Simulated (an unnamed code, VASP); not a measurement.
## One calculation of TlCl, two programs

File INCAR:

```
  ALGO = Normal
  EDIFF = 1E-6
  ENCUT = 500
  GGA = PE
  GGA_COMPAT = F
  ISIF = 2
  ISMEAR = 0
  LASPH = T
  LCHARG = F
  LREAL = F
  LWAVE = F
  NBANDS = 17
  NELM = 120
  PREC = Accurate
  SIGMA = 0.02
```

The input KPOINTS:

```
k-points
0
Gamma
  8 8 8
```

The input POSCAR:

```
TlCl
1.0
    4.0503748171      0.0000000000      0.0000000000
    0.0000000000      4.0503748171      0.0000000000
    0.0000000000      0.0000000000      4.0503748171
Tl Cl
1 1
Direct
    0.0000000000      0.0000000000      0.0000000000
    0.5000000000      0.5000000000      0.5000000000
```

Input for the unnamed code:

```yaml
crystal:
  lattice:
    - [4.0503748171, 0.0, 0.0]
    - [0.0, 4.0503748171, 0.0]
    - [0.0, 0.0, 4.0503748171]
  atoms:
    - { symbol: Tl, position: [0.0, 0.0, 0.0] }
    - { symbol: Cl, position: [0.5, 0.5, 0.5] }
basis:
  ecutwfc: 420
kpoints:
  mp_grid: { grid: [8, 8, 8] }
hamiltonian:
  xc: pbe
scf:
  occupations: { method: gaussian, width: 0.02 }
output:
  forces: true
  stress: true
  eigenvalues: true
  populations: true
```

Alike in both runs: task single point; functional PBE; k mesh 8 × 8 × 8; occupations gaussian, width 0.02 eV; no spin polarisation.

|  | VASP | unnamed code |
| --- | --- | --- |
| version | VASP 6.6.1 | unnamed code |
| potentials or method | VASP PAW PBE potentials, release 64 (Tl_d, Cl) | scalar-relativistic, plane waves, PAW |
| plane-wave cutoff (eV) | 500 | 420 |
| valence electrons in the cell | 20 | 20 |

|  | VASP | unnamed code | unnamed code less VASP |
| --- | --- | --- | --- |
| gap on the k mesh at the Fermi level (eV) | 2.42 | 2.42 | -0.005 |
| least direct gap on the mesh (eV) | 2.42 | 2.42 | -0.005 |
| pressure (GPa) | -1.9 | -1.9 | +0.07 |

Spin-orbit coupling is off throughout.
